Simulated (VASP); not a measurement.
# Ru (P6_3/mmc) in VASP: single point with PBEsol+D4

Aim: the single point of Ru with PBEsol+D4.

Everything below comes from runs of VASP 6.6.1. Logs are shortened: lines on timing, memory, paths and dates and some standing lists are left out, and cuts for length are marked.

### Step 1. The cell of the first run

The structure is hexagonal, space group P6_3/mmc (No. 194). Conventional cell: a = 2.681 Å, b = 2.681 Å, c = 4.240 Å, α = 90.00°, β = 90.00°, γ = 120.00°. Ru (site symmetry -6m2) has 12 Ru at 2.62 to 2.68 Å within 3.5 Å.

### Step 2. Single point, PBEsol+D4

File INCAR:

```
PREC = Accurate
ENCUT = 500
EDIFF = 1E-6
ISMEAR = 0
SIGMA = 0.1
LREAL = False
LASPH = True
NELM = 120
ALGO = Normal
ISIF = 2
LWAVE = False
LCHARG = False
GGA = PS
IVDW = 13
NBANDS = 21
GGA_COMPAT = False
```

File KPOINTS:

```
regular mesh
0
Gamma
  18 18 10
```

File POSCAR:

```
Ru
1.0
    2.6805245967      0.0000000000      0.0000000000
   -1.3402622984      2.3214023962      0.0000000000
    0.0000000000      0.0000000000      4.2398746388
Ru
2
Direct
    0.3333333333      0.6666666667      0.2500000000
    0.6666666667      0.3333333333      0.7500000000
```

Potentials or basis: VASP PAW PBE potentials, release 64 (Ru_pv).

Command:

```bash
cat potpaw_PBE.64/Ru_pv/POTCAR > POTCAR
mpirun -np 1 vasp_std > vasp.out
```

OUTCAR:

```text
PREC = Accurate
   ENCUT = 500
   EDIFF = 1E-6
   ISMEAR = 0
   LREAL = False
   LASPH = True
   NELM = 120
   ISIF = 2
   GGA = PS
   IVDW = 13

 ion  position               nearest neighbor table
   1  0.333  0.667  0.250-   2 2.62   2 2.62   2 2.62   2 2.62   2 2.62   2 2.62
   2  0.667  0.333  0.750-   1 2.62   1 2.62   1 2.62   1 2.62   1 2.62   1 2.62

  LATTYP: Found a hexagonal cell.
 ALAT       =     2.6805245967
 C/A-ratio  =     1.5817331593

  Lattice vectors:

 A1 = (   2.6805245967,   0.0000000000,   0.0000000000)
 A2 = (  -1.3402622984,   2.3214023962,   0.0000000000)
 A3 = (   0.0000000000,   0.0000000000,   4.2398746388)

Analysis of symmetry for initial positions (statically):
=====================================================================
 Subroutine PRICEL returns:
 Original cell was already a primitive cell.

 Routine SETGRP: Setting up the symmetry group for a
 hexagonal supercell.

 Subroutine GETGRP returns: Found 24 space group operations
 (whereof 12 operations were pure point group operations)
 out of a pool of 24 trial point group operations.

The static configuration has the point symmetry D_3d.
 The point group associated with its full space group is D_6h.

Analysis of symmetry for dynamics (positions and initial velocities):
=====================================================================
 Subroutine PRICEL returns:
 Original cell was already a primitive cell.

 Routine SETGRP: Setting up the symmetry group for a
 hexagonal supercell.

 Subroutine GETGRP returns: Found 24 space group operations
 (whereof 12 operations were pure point group operations)
 out of a pool of 24 trial point group operations.

The dynamic configuration has the point symmetry D_3d.
 The point group associated with its full space group is D_6h.

 Subroutine INISYM returns: Found 24 space group operations
 (whereof 12 operations are pure point group operations),
 and found     1 'primitive' translations

----------------------------------------------------------------------------------------

                                     Primitive cell

  volume of cell :      26.3829

  direct lattice vectors                    reciprocal lattice vectors
     2.680524597  0.000000000  0.000000000     0.373061303  0.215387044  0.000000000
    -1.340262298  2.321402396  0.000000000     0.000000000  0.430774088  0.000000000
     0.000000000  0.000000000  4.239874639     0.000000000  0.000000000  0.235856030

  length of vectors
     2.680524597  2.680524597  4.239874639     0.430774088  0.430774088  0.235856030

  position of ions in fractional coordinates (direct lattice)
[... 79 lines left out ...]
   EDIFF  = 0.1E-05   stopping-criterion for ELM
   LREAL  =      F    real-space projection
   EDIFFG = 0.1E-04   stopping-criterion for IOM
   NSW    =      0    number of steps for IOM
   IBRION =     -1    ionic relax: 0-MD 1-quasi-New 2-CG
   NFREE  =      0    steps in history (QN), initial steepest desc. (CG)
   ISIF   =      2    stress and relaxation
   ISYM   =      2    0-nonsym 1-usesym 2-fastsym
   POTIM  = 0.5000    time-step for ionic-motion
   TEBEG  =    0.0;   TEEND  =   0.0 temperature during run
   PSTRESS=    0.0 pullay stress
   NELECT =      28.0000    total number of electrons
   NUPDOWN=      -1.0000    fix difference up-down
   EMIN   =  10.00;   EMAX   =-10.00  energy-range for DOS
   EFERMI =   0.00;   METHOD = LEGACY
   ISMEAR =     0;   SIGMA  =   0.10  broadening in eV -4-tet -1-fermi 0-gaus
   EFERMI_NEDOS =   21; number of points for ismear=-14 and -15
   IALGO  =     38    algorithm
   IMIX   =      4    mixing-type and parameters
     AMIX     =   0.40;   BMIX     =  1.00
     AMIX_MAG =   1.60;   BMIX_MAG =  1.00
  volume/ion in A,a.u.               =      13.19        89.02
  Fermi-wavevector in a.u.,A,eV,Ry     =   1.669884  3.155624 37.940039  2.788514
  Thomas-Fermi vector in A             =   2.755479
   LORBIT       =      0    0 simple, 1 ext, 2 COOP (PROOUT), +10 PAW based schemes
   GGA     = PS    functional components
   LHFCALC =     F    Hartree Fock is set to
   AEXX    =    0.0000 exact exchange contribution
   IVDW    =    13    specifies the selected vdW correction
   LEPSILON=     F    determine dielectric tensor
   LRPA    =     F    only Hartree local field effects (RPA)
 non-spin polarized calculation
 Gauss-broadening in eV      SIGMA  =   0.10
  energy-cutoff  :      500.00
  volume of cell :       26.38
 maximum number of plane-waves:       699
 NGX is ok and might be reduce to    20

 number of electron      27.9999993 magnetization

 Free energy of the ion-electron system (eV)
  ---------------------------------------------------
  ext. energy  EPLUGINS =         0.00000000
  ---------------------------------------------------
  free energy    TOTEN  =       -20.34218019 eV

  energy without entropy =      -20.33346148  energy(sigma->0) =      -20.33782084

 E-fermi :  13.2262     XC(G=0): -14.4595

 val. band max:       13.2229888804   @ k =   0.1667   0.0000   0.4000
 cond. band min:      13.2265844607   @ k =   0.1667   0.1111   0.3000
 fundamental gap:      0.0035955803
 Fermi energy:        13.2261609112

 k-point     1 :       0.0000    0.0000    0.0000
  band No.  band energies     occupation
      1     -30.4828      2.00000
      2     -29.4493      2.00000
      3     -29.4493      2.00000
      4     -29.2619      2.00000
      5     -29.2619      2.00000
      6     -29.2171      2.00000
[... 565 lines left out ...]
     20      23.4812      0.00000
     21      24.6162      0.00000

 [... further k-points ...]

------------------------ aborting loop because EDIFF is reached ----------------------------------------

  DFT-D4 for vdW energy calculation

  Edisp (eV):   -0.62571

  FORCE on cell =-STRESS in cart. coord.  units (eV):
  Direction    XX          YY          ZZ          XY          YZ          ZX
  --------------------------------------------------------------------------------------
  -------------------------------------------------------------------------------------
  Total      -0.00600    -0.00600    -0.00744     0.00000     0.00000     0.00000
  in kB      -0.36425    -0.36425    -0.45185     0.00000     0.00000     0.00000
  external pressure =       -0.39 kB  Pullay stress =        0.00 kB

 VOLUME and BASIS-vectors are now :
 -----------------------------------------------------------------------------
  energy-cutoff  :      500.00
  volume of cell :       26.38
      direct lattice vectors                 reciprocal lattice vectors
     2.680524597  0.000000000  0.000000000     0.373061303  0.215387044  0.000000000
    -1.340262298  2.321402396  0.000000000     0.000000000  0.430774088  0.000000000
     0.000000000  0.000000000  4.239874639     0.000000000  0.000000000  0.235856030

 POSITION                                       TOTAL-FORCE (eV/Angst)
 -----------------------------------------------------------------------------------
     -0.00000      1.54760      1.05997        -0.000000      0.000000      0.000000
      1.34026      0.77380      3.17991         0.000000      0.000000      0.000000
 -----------------------------------------------------------------------------------
    total drift:                               -0.000000      0.000000     -0.000000

  FREE ENERGIE OF THE ION-ELECTRON SYSTEM (eV)
  ---------------------------------------------------
  free  energy   TOTEN  =       -20.9678872764 eV

  energy  without entropy=      -20.9591685627  energy(sigma->0) =      -20.96352792
```

stdout:

```text
POSCAR found type information on POSCAR Ru
 POSCAR found :  1 types and       2 ions
 scaLAPACK will be used
 -----------------------------------------------------------------------------
|                                                                             |
|                                                                             |
|     You enforced a specific xc type in the INCAR file but a different       |
|     I HOPE YOU KNOW WHAT YOU ARE DOING!                                     |
|                                                                             |
 -----------------------------------------------------------------------------

 LDA part: xc-table for (Slater+PW92), standard interpolation
 POSCAR, INCAR and KPOINTS ok, starting setup
 FFT: planning ... GRIDC
 FFT: planning ... GRID_SOFT
 FFT: planning ... GRID
 WAVECAR not read
 entering main loop
```

Wall time 70 s (1 thread of Intel Xeon 8481C, shared host); peak memory 0.21 GiB.

Results:

| Item | Value |
| --- | --- |
| Free energy | -20.9679 eV |
| Pressure | 0.0 GPa |
| Band gap on the k mesh | zero (bands 14 and 15 overlap by 3.27 eV) |
| Dispersion energy per atom | -0.313 eV |

Levels at points of the mesh, in eV from the Fermi level:
```csv
k point,band 12,band 13,band 14,band 15,band 16,band 17
"(0.00, 0.00, 0.00)",-1.99,-1.99,-1.45,-1.45,1.25,1.25
"(0.50, 0.00, 0.00)",-1.87,-1.58,1.52,1.96,2.04,4.23
"(0.00, 0.00, 0.50)",-2.89,-2.82,-2.82,0.59,0.59,0.59
"(0.50, 0.00, 0.50)",-1.10,0.46,0.46,1.79,1.79,3.49
```

Caveat: the PAW data sets were made with another functional, which shifts forces and pressure a little.
